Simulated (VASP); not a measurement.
# BaSi3 (P1) in VASP: single point with PBE

Aim: the single point of BaSi3 with PBE.

Everything below comes from runs of VASP 6.6.1. Logs are shortened: lines on timing, memory, paths and dates and some standing lists are left out, and cuts for length are marked.

## Step 1: The cell of the first run

The typed cell holds 8 atoms: a = 3.915 Å, b = 4.112 Å, c = 11.976 Å, α = 89.99°, β = 90.02°, γ = 90.26°.

## Step 2: Single point, PBE

INCAR

```
PREC = Accurate
ENCUT = 520
EDIFF = 1E-7
ISMEAR = 0
SIGMA = 0.05
LREAL = F
LASPH = T
NELM = 60
ALGO = Fast
ISIF = 2
LWAVE = F
LCHARG = F
GGA = PE
NBANDS = 32
```

KPOINTS

```
regular mesh
0
Gamma
  6 6 3
```

POSCAR

```
BaSi3
1.0
    3.9147841701     -0.0090406854     -0.0007084594
   -0.0090406854      4.1115047444      0.0004502605
   -0.0014169189      0.0009005210     11.9760424666
Ba Si
2 6
Direct
   -0.0088918705      0.0385986597      0.0426549137
   -0.0035133582     -0.0395393412      0.5427639872
   -0.0078045866      0.5643320478      0.2710733484
    0.4909123506      0.5444624040     -0.1011634355
    0.4885696947     -0.0284228937      0.2790948231
   -0.0043005598      0.4342433350      0.7710753626
    0.4963728255      0.4547722513      0.3988544106
    0.4999434756      0.0276299253      0.7791321904
```

Potentials or basis: VASP PAW PBE potentials, release 64 (Ba_sv, Si).

The run is started by

```sh
$ cat potpaw_PBE.64/Ba_sv/POTCAR potpaw_PBE.64/Si/POTCAR > POTCAR
$ mpirun -np 1 vasp_std > vasp.out
```

OUTCAR:

```text
PREC = Accurate
   ENCUT = 520
   EDIFF = 1E-7
   ISMEAR = 0
   LREAL = F
   LASPH = T
   NELM = 60
   ISIF = 2
   GGA = PE

 ion  position               nearest neighbor table
   1  0.991  0.039  0.043-   4 3.30   4 3.31   4 3.33   4 3.34   3 3.36   5 3.45   5 3.46   3 3.49
                             6 3.64   8 3.70   8 3.73
   2  0.996  0.960  0.543-   7 3.30   7 3.31   7 3.33   7 3.34   6 3.36   8 3.45   8 3.46   6 3.49
                             3 3.64   5 3.70   5 3.73
   3  0.992  0.564  0.271-   7 2.51   7 2.54   5 2.56   5 2.59   5 3.13   5 3.13   1 3.36   1 3.49
                             2 3.64
   4  0.491  0.544  0.899-   8 2.45   6 2.51   6 2.54   8 2.56   1 3.30   1 3.31   1 3.33   1 3.34

   5  0.489  0.972  0.279-   7 2.45   3 2.56   7 2.56   3 2.59   3 3.13   3 3.13   1 3.45   1 3.46
                             2 3.70   2 3.73
   6  0.996  0.434  0.771-   4 2.51   4 2.54   8 2.56   8 2.59   8 3.13   8 3.13   2 3.36   2 3.49
                             1 3.64
   7  0.496  0.455  0.399-   5 2.45   3 2.51   3 2.54   5 2.56   2 3.30   2 3.31   2 3.33   2 3.34

   8  0.500  0.028  0.779-   4 2.45   6 2.56   4 2.56   6 2.59   6 3.13   6 3.13   2 3.45   2 3.46
                             1 3.70   1 3.73

  LATTYP: Found a triclinic cell.
 ALAT       =     3.9147946733
 B/A-ratio  =     1.0502504095
 C/A-ratio  =     3.0591751506
 COS(alpha) =     0.0001849656
 COS(beta)  =     0.0002994559
 COS(gamma) =     0.0045082420

  Lattice vectors:

 A1 = (   3.9147841701,  -0.0090406854,  -0.0007084594)
 A2 = (   0.0090406854,  -4.1115047444,  -0.0004502605)
 A3 = (   0.0014169189,  -0.0009005210, -11.9760424666)

Analysis of symmetry for initial positions (statically):
=====================================================================
 Subroutine PRICEL returns:
 Original cell was already a primitive cell.

 Routine SETGRP: Setting up the symmetry group for a
 triclinic supercell.

 Subroutine GETGRP returns: Found  1 space group operations
 (whereof  1 operations were pure point group operations)
 out of a pool of  2 trial point group operations.

The static configuration has the point symmetry C_1 .

Analysis of symmetry for dynamics (positions and initial velocities):
=====================================================================
 Subroutine PRICEL returns:
 Original cell was already a primitive cell.

 Routine SETGRP: Setting up the symmetry group for a
 triclinic supercell.

 Subroutine GETGRP returns: Found  1 space group operations
 (whereof  1 operations were pure point group operations)
 out of a pool of  2 trial point group operations.

The dynamic configuration has the point symmetry C_1 .

 Subroutine INISYM returns: Found  1 space group operations
 (whereof  1 operations are pure point group operations),
 and found     1 'primitive' translations

----------------------------------------------------------------------------------------

                                     Primitive cell

  volume of cell :     192.7612

  direct lattice vectors                    reciprocal lattice vectors
     3.914784170 -0.009040685 -0.000708459     0.255443226  0.000561684  0.000030180
    -0.009040685  4.111504744  0.000450261     0.000561684  0.243221192 -0.000018222
    -0.001416919  0.000900521 11.976042467     0.000015090 -0.000009111  0.083500040

  length of vectors
     3.914794673  4.111514709 11.976042584     0.255443846  0.243221842  0.083500042

  position of ions in fractional coordinates (direct lattice)
     0.991108129  0.038598660  0.042654914
     0.996486642  0.960460659  0.542763987
     0.992195413  0.564332048  0.271073348
     0.490912351  0.544462404  0.898836565
     0.488569695  0.971577106  0.279094823
     0.995699440  0.434243335  0.771075363
     0.496372826  0.454772251  0.398854411
     0.499943476  0.027629925  0.779132190

  ion indices of the primitive-cell ions
   primitive index   ion index
                 1           1
                 2           2
                 3           3
                 4           4
                 5           5
                 6           6
                 7           7
                 8           8

----------------------------------------------------------------------------------------

 KPOINTS: regular mesh

Automatic generation of k-mesh.
 Grid dimensions read from file:
 generate k-points for:    6    6    3

 Generating k-lattice:

  Cartesian coordinates                     Fractional coordinates (reciprocal lattice)
     0.042573871  0.000093614  0.000005030     0.166666667 -0.000000000  0.000000000
     0.000093614  0.040536865 -0.000003037     0.000000000  0.166666667  0.000000000
     0.000005030 -0.000003037  0.027833347    -0.000000000  0.000000000  0.333333333

  Length of vectors
     0.042573974  0.040536974  0.027833347

  Shift w.r.t. Gamma in fractional coordinates (k-lattice)
     0.000000000  0.000000000  0.000000000

 Subroutine IBZKPT returns following result:
 ===========================================

 Found     56 irreducible k-points:

 Following reciprocal coordinates:
            Coordinates               Weight
  0.000000  0.000000  0.000000      1.000000
  0.166667  0.000000  0.000000      2.000000
  0.333333  0.000000  0.000000      2.000000
  0.500000  0.000000 -0.000000      1.000000
 -0.000000  0.166667  0.000000      2.000000
  0.166667  0.166667  0.000000      2.000000
[... 16 lines left out ...]
  0.333333  0.000000  0.333333      2.000000
  0.500000  0.000000  0.333333      2.000000
 [... further k-points ...]
   k-points           NKPTS =     56   k-points in BZ     NKDIM =     56   number of bands    NBANDS=     32
   number of dos      NEDOS =    301   number of ions     NIONS =      8
   total plane-waves  NPLWV =  86400
   dimension x,y,z NGX =    30 NGY =   32 NGZ =   90
   dimension x,y,z NGXF=    60 NGYF=   64 NGZF=  180
   ions per type =               2   6
   NGX,Y,Z   is equivalent  to a cutoff of  12.74, 12.94, 12.49 a.u.
   NGXF,Y,Z  is equivalent  to a cutoff of  25.48, 25.88, 24.99 a.u.
 SYSTEM =  unknown system
   PREC   = accura    normal or accurate (medium, high low for compatibility)
   ISTART =      0    job   : 0-new  1-cont  2-samecut
   ICHARG =      2    charge: 1-file 2-atom 10-const
   ISPIN  =      1    spin polarized calculation?
   LNONCOLLINEAR =      F non collinear calculations
   LSORBIT =      F    spin-orbit coupling
   LASPH  =      T    aspherical Exc in radial PAW
   ENCUT  =  520.0 eV  38.22 Ry    6.18 a.u.   7.28  7.64 22.27*2*pi/ulx,y,z
   NELM   =     60;   NELMIN=  2; NELMDL= -5     # of ELM steps
   EDIFF  = 0.1E-06   stopping-criterion for ELM
   LREAL  =      F    real-space projection
   EDIFFG = 0.1E-05   stopping-criterion for IOM
   NSW    =      0    number of steps for IOM
   IBRION =     -1    ionic relax: 0-MD 1-quasi-New 2-CG
   NFREE  =      0    steps in history (QN), initial steepest desc. (CG)
   ISIF   =      2    stress and relaxation
   ISYM   =      2    0-nonsym 1-usesym 2-fastsym
   POTIM  = 0.5000    time-step for ionic-motion
   TEBEG  =    0.0;   TEEND  =   0.0 temperature during run
   PSTRESS=    0.0 pullay stress
   NELECT =      44.0000    total number of electrons
   NUPDOWN=      -1.0000    fix difference up-down
   EMIN   =  10.00;   EMAX   =-10.00  energy-range for DOS
   EFERMI =   0.00;   METHOD = LEGACY
   ISMEAR =     0;   SIGMA  =   0.05  broadening in eV -4-tet -1-fermi 0-gaus
   EFERMI_NEDOS =   21; number of points for ismear=-14 and -15
   IALGO  =     68    algorithm
   IMIX   =      4    mixing-type and parameters
     AMIX     =   0.40;   BMIX     =  1.00
     AMIX_MAG =   1.60;   BMIX_MAG =  1.00
  volume/ion in A,a.u.               =      24.10       162.60
  Fermi-wavevector in a.u.,A,eV,Ry     =   1.000505  1.890680 13.619564  1.001010
  Thomas-Fermi vector in A             =   2.132865
   LORBIT       =      0    0 simple, 1 ext, 2 COOP (PROOUT), +10 PAW based schemes
   GGA     = PE    functional components
   LHFCALC =     F    Hartree Fock is set to
   AEXX    =    0.0000 exact exchange contribution
   IVDW    =     0    specifies the selected vdW correction
   LEPSILON=     F    determine dielectric tensor
   LRPA    =     F    only Hartree local field effects (RPA)
 non-spin polarized calculation
 RMM-DIIS sequential band-by-band and
 Gauss-broadening in eV      SIGMA  =   0.05
  energy-cutoff  :      520.00
  volume of cell :      192.76
 maximum number of plane-waves:      5231
 NGX is ok and might be reduce to    30
   NGX = 15   NGY = 15   NGZ = 45

 number of electron      44.0000000 magnetization

 Free energy of the ion-electron system (eV)
  ---------------------------------------------------
  ext. energy  EPLUGINS =         0.00000000
  ---------------------------------------------------
  free energy    TOTEN  =       -37.27249481 eV

  energy without entropy =      -37.27073198  energy(sigma->0) =      -37.27161340

 E-fermi :   5.1855     XC(G=0):  -9.4958

 val. band max:        5.1814115669   @ k =   0.0000   0.0000   0.0000
 cond. band min:       5.1944866984   @ k =   0.0000   0.5000  -0.0000
 fundamental gap:      0.0130751315
 Fermi energy:         5.1854613271

 k-point     1 :       0.0000    0.0000    0.0000
  band No.  band energies     occupation
      1     -22.6169      2.00000
      2     -22.6156      2.00000
      3      -8.3828      2.00000
      4      -8.0684      2.00000
      5      -7.6625      2.00000
      6      -7.6584      2.00000
[... 24 lines left out ...]
     31       8.8910      0.00000
     32       9.3174      0.00000

 k-point     2 :       0.1667    0.0000    0.0000
  band No.  band energies     occupation
      1     -22.5989      2.00000
      2     -22.5976      2.00000
      3      -8.2880      2.00000
      4      -8.0290      2.00000
      5      -7.8366      2.00000
      6      -7.8116      2.00000
[... 24 lines left out ...]
     31       8.6158      0.00000
     32       8.7189      0.00000
[... 733 lines left out ...]
     31       8.6812      0.00000
     32       9.0299      0.00000

 k-point    24 :       0.5000    0.0000    0.3333
  band No.  band energies     occupation
      1     -22.5441      2.00000
      2     -22.5429      2.00000
      3      -8.5108      2.00000
      4      -8.4885      2.00000
      5      -7.9328      2.00000
      6      -7.8850      2.00000
[... 24 lines left out ...]
     31       8.7516      0.00000
     32       9.0402      0.00000

 [... further k-points ...]

------------------------ aborting loop because EDIFF is reached ----------------------------------------

  FORCE on cell =-STRESS in cart. coord.  units (eV):
  Direction    XX          YY          ZZ          XY          YZ          ZX
  --------------------------------------------------------------------------------------
  -------------------------------------------------------------------------------------
  Total        0.3812246      0.4459219      0.5943400      0.0349721     -0.0022447      0.0026447
  in kB        3.1686314      3.7063777      4.9399874      0.2906787     -0.0186572      0.0219817
  external PRESSURE =       3.9383322 kB  Pullay stress =       0.0000000 kB

 VOLUME and BASIS-vectors are now :
 -----------------------------------------------------------------------------
  energy-cutoff  :      520.00
  volume of cell :      192.76
      direct lattice vectors                 reciprocal lattice vectors
     3.914784170 -0.009040685 -0.000708459     0.255443226  0.000561684  0.000030180
    -0.009040685  4.111504744  0.000450261     0.000561684  0.243221192 -0.000018222
    -0.001416919  0.000900521 11.976042467     0.000015090 -0.000009111  0.083500040

 POSITION                                       TOTAL-FORCE (eV/Angst)
 -----------------------------------------------------------------------------------
      3.87957      0.14978      0.51015         0.001178      0.004976      0.020688
      3.89158      3.94042      6.49989        -0.000205     -0.004791      0.018672
      3.87874      2.31153      3.24594        -0.000453      0.001948      0.032759
      1.91562      2.23493     10.76440         0.004406     -0.012878     -0.074642
      1.90347      3.99048      3.34254         0.003838     -0.010168      0.020912
      3.89293      1.77709      9.23392        -0.001065      0.002066      0.034040
      1.93852      1.86567      4.77655        -0.003779      0.010061     -0.072971
      1.95582      0.10978      9.33058        -0.003921      0.008786      0.020543
 -----------------------------------------------------------------------------------
    total drift:                                0.000043     -0.000027      0.000266

  FREE ENERGIE OF THE ION-ELECTRON SYSTEM (eV)
  ---------------------------------------------------
  free  energy   TOTEN  =       -37.2724948146 eV

  energy  without entropy=      -37.2707319770  energy(sigma->0) =      -37.27161340
```

Run time: 9.1 min. Hardware: 1 thread of Oxide Virtual Turin-like, shared host; peak memory 0.42 GiB.

What came out:

```yaml
Free_energy: -37.2725 eV
Pressure: 0.4 GPa
Largest_force: 0.076 eV/Å
Band_gap_on_the_k_mesh: zero (bands 22 and 23 overlap by 0.42 eV)
```

Forces in eV/Å, atoms in the order of the input:
```
Ba   0.001  0.005  0.021
Ba   0.000 -0.005  0.019
Si   0.000  0.002  0.033
Si   0.004 -0.013 -0.075
Si   0.004 -0.010  0.021
Si  -0.001  0.002  0.034
Si  -0.004  0.010 -0.073
Si  -0.004  0.009  0.021
```

Caveat: spin-orbit coupling is left out, which moves the levels of the heavy elements.
